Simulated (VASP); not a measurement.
# Eu (Fm-3m) in VASP: notebook, part 2 of 2

VASP 6.6.1.

**3. Single point, PBE, collinear spin, ferromagnetic start (volume scaled by 0.98)**

Input file INCAR:

```
SYSTEM = Eu
ALGO = Normal
EDIFF = 1E-7
ENCUT = 520
GGA = PE
ISIF = 2
ISMEAR = -1
ISPIN = 2
LASPH = .TRUE.
LCHARG = .TRUE.
LELF = .TRUE.
LMAXMIX = 6
LORBIT = 11
LREAL = .FALSE.
LVHAR = .TRUE.
LWAVE = .FALSE.
MAGMOM = 7
NBANDS = 18
NELM = 150
PREC = Accurate
SIGMA = 0.03
```

Input file KPOINTS:

```
k-points
0
G
  12 12 12
  0 0 0
```

Input file POSCAR:

```
Eu
1.0
    0.0000000000      2.7234185560      2.7234185560
    2.7234185560      0.0000000000      2.7234185560
    2.7234185560      2.7234185560      0.0000000000
Eu
1
Direct
    0.0000000000      0.0000000000      0.0000000000
```

Potentials or basis: VASP PAW PBE potentials, release 64 (Eu).

Launch:

```console
cat potpaw_PBE.64/Eu/POTCAR > POTCAR
mpirun -np 1 vasp_std > vasp.out
```

OUTCAR:

```text
SYSTEM = Eu
   EDIFF = 1E-7
   ENCUT = 520
   GGA = PE
   ISIF = 2
   ISMEAR = -1
   ISPIN = 2
   LASPH = .TRUE.
   LORBIT = 11
   LREAL = .FALSE.
   NELM = 150
   PREC = Accurate

 ion  position               nearest neighbor table
   1  0.000  0.000  0.000-

  LATTYP: Found a face centered cubic cell.
 ALAT       =     5.4468371120

  Lattice vectors:

 A1 = (   0.0000000000,   2.7234185560,   2.7234185560)
 A2 = (   2.7234185560,   0.0000000000,   2.7234185560)
 A3 = (   2.7234185560,   2.7234185560,   0.0000000000)

Analysis of symmetry for initial positions (statically):
=====================================================================
 Subroutine PRICEL returns:
 Original cell was already a primitive cell.

 Routine SETGRP: Setting up the symmetry group for a
 face centered cubic supercell.

 Subroutine GETGRP returns: Found 48 space group operations
 (whereof 48 operations were pure point group operations)
 out of a pool of 48 trial point group operations.

The static configuration has the point symmetry O_h .

Analysis of symmetry for dynamics (positions and initial velocities):
=====================================================================
 Subroutine PRICEL returns:
 Original cell was already a primitive cell.

 Routine SETGRP: Setting up the symmetry group for a
 face centered cubic supercell.

 Subroutine GETGRP returns: Found 48 space group operations
 (whereof 48 operations were pure point group operations)
 out of a pool of 48 trial point group operations.

The dynamic configuration has the point symmetry O_h .

Analysis of structural, dynamic, and magnetic symmetry:
=====================================================================
 Subroutine PRICEL returns:
 Original cell was already a primitive cell.

 Routine SETGRP: Setting up the symmetry group for a
 face centered cubic supercell.

 Subroutine GETGRP returns: Found 48 space group operations
 (whereof 48 operations were pure point group operations)
 out of a pool of 48 trial point group operations.

The overall configuration has the point symmetry O_h .

 Subroutine INISYM returns: Found 48 space group operations
 (whereof 48 operations are pure point group operations),
 and found     1 'primitive' translations
[... 123 lines left out ...]
   LRPA    =     F    only Hartree local field effects (RPA)
 spin polarized calculation
  energy-cutoff  :      520.00
  volume of cell :       40.40
 maximum number of plane-waves:      1113
 NGX is ok and might be reduce to    30
   NGX = 15   NGY = 15   NGZ = 15

 number of electron      16.9999997 magnetization       7.5449603

 Free energy of the ion-electron system (eV)
  ---------------------------------------------------
  ext. energy  EPLUGINS =         0.00000000
  ---------------------------------------------------
  free energy    TOTEN  =       -11.46475889 eV

  energy without entropy =      -11.46062586  energy(sigma->0) =      -11.46269238

 E-fermi :   2.2114     XC(G=0):  -8.9705

 val. band max:        2.1980307021   @ k =   0.3333   0.3333   0.0000
 cond. band min:       2.2462627799   @ k =  -0.4167   0.3333   0.0000
 fundamental gap:      0.0482320778
 Fermi energy:         2.2113915777

 spin component 1

 k-point     1 :       0.0000    0.0000    0.0000
  band No.  band energies     occupation
      1     -39.3586      1.00000
      2     -17.8870      1.00000
      3     -17.8870      1.00000
      4     -17.8870      1.00000
      5      -2.2885      1.00000
      6       1.6316      1.00000
[... 493 lines left out ...]
     17       7.8877      0.00000
     18       9.0404      0.00000

 [... further k-points ...]

 spin component 2

 k-point     1 :       0.0000    0.0000    0.0000
  band No.  band energies     occupation
      1     -36.1996      1.00000
      2     -15.5026      1.00000
      3     -15.5026      1.00000
      4     -15.5026      1.00000
      5      -1.2392      1.00000
      6       5.2091      0.00000
[... 493 lines left out ...]
     17       9.3262      0.00000
     18      10.4626      0.00000

 [... further k-points ...]
[... 5 lines left out ...]
  --------------------------------------------------------------------------------------
  -------------------------------------------------------------------------------------
  Total        0.0282621      0.0282621      0.0282621     -0.0000000     -0.0000000      0.0000000
  in kB        1.1208367      1.1208367      1.1208367     -0.0000000     -0.0000000      0.0000000
  external PRESSURE =       1.1208367 kB  Pullay stress =       0.0000000 kB

 VOLUME and BASIS-vectors are now :
 -----------------------------------------------------------------------------
  energy-cutoff  :      520.00
  volume of cell :       40.40
      direct lattice vectors                 reciprocal lattice vectors
     0.000000000  2.723418556  2.723418556    -0.183592786  0.183592786  0.183592786
     2.723418556  0.000000000  2.723418556     0.183592786 -0.183592786  0.183592786
     2.723418556  2.723418556  0.000000000     0.183592786  0.183592786 -0.183592786

 POSITION                                       TOTAL-FORCE (eV/Angst)
 -----------------------------------------------------------------------------------
      0.00000      0.00000      0.00000        -0.000000      0.000000      0.000000
 -----------------------------------------------------------------------------------
    total drift:                               -0.000000     -0.000000      0.000000

  FREE ENERGIE OF THE ION-ELECTRON SYSTEM (eV)
  ---------------------------------------------------
  free  energy   TOTEN  =       -11.4647588914 eV

  energy  without entropy=      -11.4606258632  energy(sigma->0) =      -11.46269238

 total charge

# of ion       s       p       d       f       tot
--------------------------------------------------
    1        2.085   5.704   0.335   6.621  14.746

 magnetization (x)

# of ion       s       p       d       f       tot
--------------------------------------------------
    1        0.001  -0.085   0.204   6.619   6.740
```

OSZICAR:

```text
N       E                     dE             d eps       ncg     rms          rms(c)
DAV:   1     0.104687404521E+03    0.10469E+03   -0.66152E+03  6314   0.419E+03
DAV:   2     0.779783635388E+01   -0.96890E+02   -0.85814E+02  6434   0.278E+02
DAV:   3    -0.750669319960E+01   -0.15305E+02   -0.15043E+02  7848   0.102E+02
DAV:   4    -0.905346377343E+01   -0.15468E+01   -0.15396E+01 10132   0.245E+01
DAV:   5    -0.912685625101E+01   -0.73392E-01   -0.73301E-01  9104   0.629E+00    0.296E+01
DAV:   6    -0.124660492945E+02   -0.33392E+01   -0.29354E+00  7186   0.170E+01    0.203E+01
DAV:   7    -0.115272787296E+02    0.93877E+00   -0.12257E+00  8126   0.214E+01    0.119E+01
DAV:   8    -0.114904933932E+02    0.36785E-01   -0.56886E-01  7546   0.183E+01    0.552E+00
DAV:   9    -0.114758783116E+02    0.14615E-01   -0.12181E-01  8486   0.768E+00    0.214E+00
DAV:  10    -0.114641746616E+02    0.11704E-01   -0.21597E-02  8724   0.256E+00    0.132E+00
DAV:  11    -0.114652244030E+02   -0.10497E-02   -0.30538E-03  9726   0.422E-01    0.981E-01
DAV:  12    -0.114646996437E+02    0.52476E-03   -0.17566E-03  8586   0.873E-01    0.270E-01
DAV:  13    -0.114647533975E+02   -0.53754E-04   -0.33687E-04  8634   0.375E-01    0.194E-01
DAV:  14    -0.114647607564E+02   -0.73589E-05   -0.47941E-05  9502   0.688E-02    0.140E-01
DAV:  15    -0.114647572544E+02    0.35020E-05   -0.25212E-05  7800   0.104E-01    0.523E-02
DAV:  16    -0.114647584131E+02   -0.11587E-05   -0.31489E-06  8526   0.348E-02    0.103E-02
DAV:  17    -0.114647588092E+02   -0.39608E-06   -0.46577E-07  7946   0.115E-02    0.491E-03
DAV:  18    -0.114647588914E+02   -0.82167E-07   -0.95072E-08  5470   0.257E-03
   1 F= -.11464759E+02 E0= -.11462692E+02  d E =-.413303E-02  mag=     7.5449
```

It took 2.9 min on 1 thread of Intel Xeon Platinum 8259CL at 2.50GHz (Skylake/Cascade Lake), shared host; peak memory 0.25 GiB.

What came out:

- Free energy: -11.4648 eV
- Pressure: 0.1 GPa
- Net moment: 7.54 μB per cell
- Site moments: Eu +6.74 μB
- Valence electrons inside the program's atomic spheres: Eu 14.75

Levels at points of the mesh, in eV from the Fermi level:
Spin up:
| k point | band 8 | band 9 | band 10 | band 11 | band 12 | band 13 | band 14 | band 15 | band 16 | band 17 |
| --- | --- | --- | --- | --- | --- | --- | --- | --- | --- | --- |
| (0.00, 0.00, 0.00) | -0.46 | -0.46 | -0.33 | -0.33 | -0.33 | 1.79 | 1.79 | 1.79 | 3.81 | 3.81 |
| (0.50, 0.00, 0.00) | -0.50 | -0.42 | -0.33 | -0.33 | -0.33 | 0.70 | 1.63 | 1.63 | 5.28 | 5.28 |
| (0.50, 0.50, 0.00) | -0.48 | -0.48 | -0.44 | -0.35 | -0.35 | -0.33 | 2.00 | 5.32 | 5.71 | 5.71 |
Spin down:
| k point | band 1 | band 2 | band 3 | band 4 | band 5 | band 6 | band 7 | band 8 | band 9 | band 10 |
| --- | --- | --- | --- | --- | --- | --- | --- | --- | --- | --- |
| (0.00, 0.00, 0.00) | -38.41 | -17.71 | -17.71 | -17.71 | -3.45 | 3.00 | 3.00 | 3.00 | 3.82 | 4.21 |
| (0.50, 0.00, 0.00) | -38.36 | -18.33 | -17.79 | -17.79 | -0.79 | 1.68 | 2.75 | 2.75 | 3.90 | 4.24 |
| (0.50, 0.50, 0.00) | -38.35 | -18.29 | -17.94 | -17.94 | -0.70 | 0.41 | 3.01 | 4.18 | 4.18 | 4.32 |

Caveat: the cell differs from its parent crystal (volume scaled by 0.98); spin-orbit coupling is left out, which moves the levels of the heavy elements. The state reached can hang on the start; a lower one may exist.

**4. Single point, PBE, collinear spin, ferromagnetic start**

This run uses another cell than the first one, of 41.22 Å³/atom, 1.042 times its volume.

Input file INCAR:

```
PREC = Accurate ; ENCUT = 520
EDIFF = 1E-6 ; ISMEAR = -1
SIGMA = 0.03 ; LREAL = F
LASPH = T ; NELM = 150
ALGO = Normal ; ISIF = 2
LWAVE = F ; LCHARG = T
ISPIN = 2 ; MAGMOM = 7
LORBIT = 11 ; LMAXMIX = 6
GGA = PE ; LELF = T
LVHAR = T ; NBANDS = 18
```

Input file KPOINTS:

```
Automatic mesh
0
Gamma
  12 12 12
```

Input file POSCAR:

```
Eu
1.0
    0.0000000000      2.7418205909      2.7418205909
    2.7418205909      0.0000000000      2.7418205909
    2.7418205909      2.7418205909      0.0000000000
Eu
1
Direct
    0.0000000000      0.0000000000      0.0000000000
```

Potentials or basis: VASP PAW PBE potentials, release 64 (Eu).

Launch:

```console
cat potpaw_PBE.64/Eu/POTCAR > POTCAR
mpirun -np 1 vasp_std > vasp.out
```

OUTCAR:

```text
PREC = Accurate
   ENCUT = 520
   EDIFF = 1E-6
   ISMEAR = -1
   LREAL = F
   LASPH = T
   NELM = 150
   ISIF = 2
   ISPIN = 2
   LORBIT = 11
   GGA = PE

 ion  position               nearest neighbor table
   1  0.000  0.000  0.000-

  LATTYP: Found a face centered cubic cell.
 ALAT       =     5.4836411818

  Lattice vectors:

 A1 = (   0.0000000000,   2.7418205909,   2.7418205909)
 A2 = (   2.7418205909,   0.0000000000,   2.7418205909)
 A3 = (   2.7418205909,   2.7418205909,   0.0000000000)

Analysis of symmetry for initial positions (statically):
=====================================================================
 Subroutine PRICEL returns:
 Original cell was already a primitive cell.

 Routine SETGRP: Setting up the symmetry group for a
 face centered cubic supercell.

 Subroutine GETGRP returns: Found 48 space group operations
 (whereof 48 operations were pure point group operations)
 out of a pool of 48 trial point group operations.

The static configuration has the point symmetry O_h .

Analysis of symmetry for dynamics (positions and initial velocities):
=====================================================================
 Subroutine PRICEL returns:
 Original cell was already a primitive cell.

 Routine SETGRP: Setting up the symmetry group for a
 face centered cubic supercell.

 Subroutine GETGRP returns: Found 48 space group operations
 (whereof 48 operations were pure point group operations)
 out of a pool of 48 trial point group operations.

The dynamic configuration has the point symmetry O_h .

Analysis of structural, dynamic, and magnetic symmetry:
=====================================================================
 Subroutine PRICEL returns:
 Original cell was already a primitive cell.

 Routine SETGRP: Setting up the symmetry group for a
 face centered cubic supercell.

 Subroutine GETGRP returns: Found 48 space group operations
[... 126 lines left out ...]
   GGA     = PE    functional components
   LHFCALC =     F    Hartree Fock is set to
   AEXX    =    0.0000 exact exchange contribution
   IVDW    =     0    specifies the selected vdW correction
   LEPSILON=     F    determine dielectric tensor
   LRPA    =     F    only Hartree local field effects (RPA)
 spin polarized calculation
  energy-cutoff  :      520.00
  volume of cell :       41.22
 maximum number of plane-waves:      1125
 NGX is ok and might be reduce to    30
   NGX = 15   NGY = 15   NGZ = 15

 number of electron      16.9999995 magnetization       7.5512601

 Free energy of the ion-electron system (eV)
  ---------------------------------------------------
  ext. energy  EPLUGINS =         0.00000000
  ---------------------------------------------------
  free energy    TOTEN  =       -11.46498425 eV

  energy without entropy =      -11.46074808  energy(sigma->0) =      -11.46286616

 E-fermi :   2.1352     XC(G=0):  -8.8882

 val. band max:        2.1288549525   @ k =   0.3333   0.3333   0.0000
 cond. band min:       2.1761509353   @ k =   0.4167   0.3333   0.0833
 fundamental gap:      0.0472959828
 Fermi energy:         2.1352119284

 spin component 1

 k-point     1 :       0.0000    0.0000    0.0000
  band No.  band energies     occupation
      1     -39.4498      1.00000
      2     -17.9946      1.00000
      3     -17.9946      1.00000
      4     -17.9946      1.00000
      5      -2.3369      1.00000
      6       1.5632      1.00000
[... 493 lines left out ...]
     17       7.6973      0.00000
     18       8.8086      0.00000

 [... further k-points ...]

 spin component 2

 k-point     1 :       0.0000    0.0000    0.0000
  band No.  band energies     occupation
      1     -36.2879      1.00000
      2     -15.6111      1.00000
      3     -15.6111      1.00000
      4     -15.6111      1.00000
      5      -1.2992      1.00000
      6       5.1102      0.00000
[... 493 lines left out ...]
     17       9.1284      0.00000
     18      10.2201      0.00000

 [... further k-points ...]
[... 5 lines left out ...]
  --------------------------------------------------------------------------------------
  -------------------------------------------------------------------------------------
  Total       -0.0391532     -0.0391532     -0.0391532     -0.0000000      0.0000000     -0.0000000
  in kB       -1.5217058     -1.5217058     -1.5217058     -0.0000000      0.0000000     -0.0000000
  external PRESSURE =      -1.5217058 kB  Pullay stress =       0.0000000 kB

 VOLUME and BASIS-vectors are now :
 -----------------------------------------------------------------------------
  energy-cutoff  :      520.00
  volume of cell :       41.22
      direct lattice vectors                 reciprocal lattice vectors
     0.000000000  2.741820591  2.741820591    -0.182360582  0.182360582  0.182360582
     2.741820591  0.000000000  2.741820591     0.182360582 -0.182360582  0.182360582
     2.741820591  2.741820591  0.000000000     0.182360582  0.182360582 -0.182360582

 POSITION                                       TOTAL-FORCE (eV/Angst)
 -----------------------------------------------------------------------------------
      0.00000      0.00000      0.00000         0.000000      0.000000      0.000000
 -----------------------------------------------------------------------------------
    total drift:                               -0.000000     -0.000000      0.000000

  FREE ENERGIE OF THE ION-ELECTRON SYSTEM (eV)
  ---------------------------------------------------
  free  energy   TOTEN  =       -11.4649842450 eV

  energy  without entropy=      -11.4607480848  energy(sigma->0) =      -11.46286616

 total charge

# of ion       s       p       d       f       tot
--------------------------------------------------
    1        2.084   5.706   0.326   6.627  14.742

 magnetization (x)

# of ion       s       p       d       f       tot
--------------------------------------------------
    1        0.001  -0.085   0.200   6.625   6.741
```

OSZICAR:

```text
N       E                     dE             d eps       ncg     rms          rms(c)
DAV:   1     0.104040603307E+03    0.10404E+03   -0.66826E+03  6408   0.416E+03
DAV:   2     0.683875025539E+01   -0.97202E+02   -0.85885E+02  6686   0.278E+02
DAV:   3    -0.755430918824E+01   -0.14393E+02   -0.14129E+02  7854   0.992E+01
DAV:   4    -0.906200302551E+01   -0.15077E+01   -0.14994E+01 10166   0.241E+01
DAV:   5    -0.913920759184E+01   -0.77205E-01   -0.77094E-01  8884   0.624E+00    0.295E+01
DAV:   6    -0.124778618238E+02   -0.33387E+01   -0.29704E+00  7242   0.169E+01    0.202E+01
DAV:   7    -0.115291046404E+02    0.94876E+00   -0.12389E+00  8168   0.215E+01    0.120E+01
DAV:   8    -0.114892014296E+02    0.39903E-01   -0.55692E-01  7516   0.182E+01    0.539E+00
DAV:   9    -0.114749705949E+02    0.14231E-01   -0.13057E-01  8394   0.790E+00    0.224E+00
DAV:  10    -0.114645575130E+02    0.10413E-01   -0.19525E-02  8896   0.227E+00    0.143E+00
DAV:  11    -0.114654975183E+02   -0.94001E-03   -0.27032E-03  9864   0.417E-01    0.109E+00
DAV:  12    -0.114648725786E+02    0.62494E-03   -0.19994E-03  8298   0.944E-01    0.317E-01
DAV:  13    -0.114649747750E+02   -0.10220E-03   -0.36994E-04  8990   0.371E-01    0.199E-01
DAV:  14    -0.114649856619E+02   -0.10887E-04   -0.45068E-05  9982   0.577E-02    0.151E-01
DAV:  15    -0.114649836221E+02    0.20398E-05   -0.21744E-05  7950   0.980E-02    0.548E-02
DAV:  16    -0.114649842450E+02   -0.62288E-06   -0.31866E-06  7884   0.410E-02
   1 F= -.11464984E+02 E0= -.11462866E+02  d E =-.423616E-02  mag=     7.5506
```

Wall time 2.6 min (1 thread of Intel Xeon Platinum 8259CL at 2.50GHz (Skylake/Cascade Lake), shared host); peak memory 0.26 GiB.

Results:

| Property | Result |
| --- | --- |
| Free energy | -11.4650 eV |
| Pressure | -0.2 GPa |
| Net moment | 7.55 μB per cell |
| Site moments | Eu +6.74 μB |
| Valence electrons inside the program's atomic spheres | Eu 14.74 |

Levels at points of the mesh, in eV from the Fermi level:
Spin up:
```
           k point  band 10  band 11  band 12  band 13  band 14  band 15
(0.00, 0.00, 0.00)    -0.33    -0.33    -0.33     1.78     1.78     1.78
(0.50, 0.00, 0.00)    -0.33    -0.33    -0.33     0.64     1.62     1.62
(0.50, 0.50, 0.00)    -0.44    -0.35    -0.35    -0.33     1.92     5.22
```
Spin down:
```csv
k point,band 2,band 3,band 4,band 5,band 6,band 7,band 8,band 9
"(0.00, 0.00, 0.00)",-17.75,-17.75,-17.75,-3.43,2.97,2.97,2.97,3.83
"(0.50, 0.00, 0.00)",-18.33,-17.82,-17.82,-0.79,1.61,2.74,2.74,3.91
"(0.50, 0.50, 0.00)",-18.29,-17.95,-17.95,-0.66,0.43,2.93,4.18,4.18
```

Caveat: spin-orbit coupling is left out, which moves the levels of the heavy elements. The state reached can hang on the start; a lower one may exist.

**5. Overview**

```csv
cell,gap on the mesh (eV),pressure (GPa),moment (μB)
"a = 3.825 Å, angles 60.0°, 1 atom",none,0.5,7.54
"a = 3.851 Å, angles 60.0°, 1 atom",none,0.1,7.54
"a = 3.878 Å, angles 60.0°, 1 atom",none,-0.2,7.55
```

Alike in all rows: task single point; level PBE; potentials or basis VASP PAW PBE potentials, release 64 (Eu); spin collinear, ferromagnetic start; k mesh 12 × 12 × 12; cutoff (eV) 520; smearing fermi-dirac 0.03 eV.

Caveats: spin-orbit coupling is left out, which moves the levels of the heavy elements.

Absolute energies hang on the potentials; compare differences alone.
